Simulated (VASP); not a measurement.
Set up this calculation in VASP 6.6.1, as the native input.

```
Task                   : single point
Functional             : PBEsol
Potentials or basis    : VASP PAW PBE potentials, release 64 (Be, H)
Cutoff                 : 520 eV
k mesh                 : 5 × 5 × 3
Occupations            : gaussian, width 0.15 eV
Spin                   : no spin polarisation
Dipole correction      : no
Further INCAR settings : LREAL = Auto; ALGO = Normal; EDIFF = 1e-07; NBANDS = 30
```

The structure of Be16H (a cell with a defect) lies in POSCAR:

```
Be16H
1.0
   -2.2900000000     -3.9663960000      0.0000000000
    3.4350000000     -1.9831980000      0.0000000000
    0.0000000000      0.0000000000      7.1768600000
Be H
16 1
Direct
    0.7444082240      0.4939550546     -0.0028033083
    0.5010340853      0.3308166114      0.2509292224
    0.7503888476      0.4972480823      0.4998405961
    0.5006842524      0.3317935578      0.7476872527
    0.5009400461      0.0002605011     -0.0001358615
    0.2579816737      0.8379135779      0.2536695512
    0.5007942397      0.0005618403      0.5030716582
    0.2511405221      0.8343558406      0.7508378133
    0.2578053805      0.4933068314     -0.0027996597
    0.0006280628      0.3239816523      0.2534003977
    0.2511164029      0.4973721807      0.4997539854
    0.0006904681      0.3367947384      0.7481981239
    0.0007427774      0.0068962160     -0.0026805268
    0.7443526311      0.8372263848      0.2537290449
    0.0007902087     -0.0053831001      0.5023372461
    0.7502890154      0.8344912849      0.7507590875
    0.0014504622      0.6646584854      1.1248405869
```

The input as run:

INCAR

```
PREC     = Accurate       # precision mode
ENCUT    = 520            # plane-wave cutoff, eV
EDIFF    = 1E-7           # SCF threshold, eV
ISMEAR   = 0              # smearing method
SIGMA    = 0.15           # smearing width, eV
LREAL    = Auto         
LASPH    = T              # aspherical terms in the spheres
NELM     = 100            # most SCF steps
ALGO     = Normal         # electronic algorithm
ISIF     = 2              # what is computed and relaxed
LWAVE    = F              # write WAVECAR
LCHARG   = T              # write CHGCAR
GGA      = PS             # functional
LELF     = T              # ELF
LVHAR    = T            
NBANDS   = 30             # bands
```

KPOINTS

```
regular mesh
0
Gamma
  5 5 3
```

Potentials or basis: VASP PAW PBE potentials, release 64 (Be, H).

Command:

```sh
$ cat potpaw_PBE.64/Be/POTCAR potpaw_PBE.64/H/POTCAR > POTCAR
$ mpirun -np 1 vasp_std > vasp.out
```

It gave:

- Pressure: -1.0 GPa
- Largest force: 0.016 eV/Å

Caveat: the PAW data sets were made with another functional, which shifts forces and pressure a little.

Run time: 120 s on 1 thread of Intel(R) Xeon(R) 6975P-C (Granite Rapids) (shared host), peak memory 0.27 GiB.
